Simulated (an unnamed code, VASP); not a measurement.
**Two plane-wave programs on YAl2N3**

File INCAR:

```
SYSTEM = YAl2N3
PREC = Accurate
ENCUT = 520
EDIFF = 1E-6
ISMEAR = 0
SIGMA = 0.1
LREAL = .False.
LASPH = .True.
NELM = 150
ALGO = Normal
ISIF = 2
LWAVE = .False.
LCHARG = .False.
ISPIN = 2
MAGMOM = 0 0 0 1 1 1
LORBIT = 11
LMAXMIX = 4
GGA = PE
NBANDS = 29
```

KPOINTS

```
regular mesh
0
Gamma
  6 6 6
  0 0 0
```

The input POSCAR:

```
YAl2N3
1.0
    2.6174214100      1.5111689600      3.7456416800
   -2.6174214100      1.5111689600      3.7456416800
    0.0000000000     -3.0223379100      3.7456416800
Y Al N
1 2 3
Direct
    0.5000000000      0.5000000000      0.5000000000
    0.8027027100      0.8027027100      0.8027027100
    0.1972972900      0.1972972900      0.1972972900
    0.5000000000      0.5000000000      0.0000000000
    0.0000000000      0.5000000000      0.5000000000
    0.5000000000      0.0000000000      0.5000000000
```

Input for the unnamed code:

```yaml
crystal:
  lattice:
    - [2.61742141, 1.51116896, 3.74564168]
    - [-2.61742141, 1.51116896, 3.74564168]
    - [0.0, -3.02233791, 3.74564168]
  atoms:
    - { symbol: "Y", position: [0.5, 0.5, 0.5] }
    - { symbol: Al, position: [0.80270271, 0.80270271, 0.80270271] }
    - { symbol: Al, position: [0.19729729, 0.19729729, 0.19729729] }
    - { symbol: "N", position: [0.5, 0.5, 0.0], spin: 1.0 }
    - { symbol: "N", position: [0.0, 0.5, 0.5], spin: 1.0 }
    - { symbol: "N", position: [0.5, 0.0, 0.5], spin: 1.0 }
basis:
  ecutwfc: 420
kpoints:
  mp_grid: { grid: [6, 6, 6] }
hamiltonian:
  xc: pbe
scf:
  occupations: { method: gaussian, width: 0.1 }
  lower_state_search: "off"
output:
  forces: true
  stress: true
  eigenvalues: true
  populations: true
magnetization:
  spin_polarized: true
```

Alike in both runs: task single point; functional PBE; k mesh 6 × 6 × 6; occupations gaussian, width 0.1 eV; collinear spin.

|  | VASP | unnamed code |
| --- | --- | --- |
| version | VASP 6.6.1 | unnamed code |
| potentials or method | VASP PAW PBE potentials, release 64 (Y_sv, Al, N) | scalar-relativistic, plane waves, PAW |
| plane-wave cutoff (eV) | 520 | 420 |
| valence electrons in the cell | 32 | 32 |

VASP gave:

```
gap on the k mesh at the Fermi level (eV)                     : none
pressure (GPa)                                                : -5.8
traceless stress, the component that is largest in VASP (GPa) : -16.35
rms of the force components (eV/Å)                            : 1.176
net moment per atom (μB)                                      : 0.00
```

Q: What did the unnamed code give for the same quantities?

A: gap on the k mesh at the Fermi level (eV): none; pressure (GPa): -5.7; traceless stress, the component that is largest in VASP (GPa): -16.41; rms of the force components (eV/Å): 1.179; net moment per atom (μB): 0.00.

Atom by atom the forces differ by 0.003 eV/Å (rms over components). A gap of «none» marks a metal or a gap that the smearing closes. The unnamed code's warnings: seeded moment not kept.

Cost of the runs:

|  | unnamed code | VASP |
| --- | --- | --- |
| wall time | 14 s | not given |
| run on | 1 thread | 1 core |
| processor | AMD EPYC 7R43 (Zen 3) | Intel Xeon Platinum 8488C (Sapphire Rapids) |
| launch command | `dft run input.yaml --threads 1 --pin off --max-ram 2560MiB --backend cpu --events-out ev --progress --plain --runs-dir out` | `mpirun -np 1 vasp_std > vasp.out` |

Each run was timed once on a host shared with other jobs, which can slow it. A time includes anything else that the run computed. The unnamed code was a development build. These times show the scale of the cost.
